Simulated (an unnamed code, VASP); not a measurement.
# WSe2 in VASP and in the unnamed code

```
W Se
1.0
     3.80903    0.00000    0.00000
    -1.90452    2.44681    0.00000
     0.00000    0.00000    6.84239
W Se
1 2
Direct
  0.00000 0.00000 0.00000
  0.33333 0.66667 0.24055
  0.33333 0.66667 0.75945
```

Change from the starting cell: strain +e along x and -e along y +0.1500, strain +e along z and -e/2 along x and y -0.0233.

Alike in both runs: task single point; functional PBE; dispersion D3(BJ); k mesh 9 × 9 × 4; occupations gaussian, width 0.05 eV; no spin polarisation.

```csv
,VASP,unnamed code
version,VASP 6.6.1,unnamed code
potentials or method,"VASP PAW PBE potentials, release 64 (W_sv, Se)","scalar-relativistic, plane waves, PAW"
plane-wave cutoff (eV),520,420
valence electrons in the cell,26,46
```

```csv
,VASP,unnamed code,unnamed code less VASP
gap on the k mesh at the Fermi level (eV),0.48,0.49,+0.006
least direct gap on the mesh (eV),0.88,0.88,+0.005
pressure (GPa),9.4,9.0,-0.36
"traceless stress, the component that is largest in VASP (GPa)",17.02,17.03,+0.016
rms of the force components (eV/Å),1.724,1.704,-0.0201
```

Atom by atom the forces differ by 0.029 eV/Å (rms over components). VASP's potentials hold 26 valence electrons a cell and the unnamed code's 46, so a difference there can come from the potentials and not from the codes.

Neither program's run includes spin-orbit coupling.

How long it took:

- unnamed code: 30 s of wall time on 1 thread of an Arm Neoverse N1, started by `dft run input.yaml --threads 1 --pin off --max-ram 2048MiB --backend cpu --events-out ev --progress --plain --runs-dir out`.

Each run was timed once on a shared host, so it is rough. A run may also have computed things that aren't shown. The unnamed code was a development build.
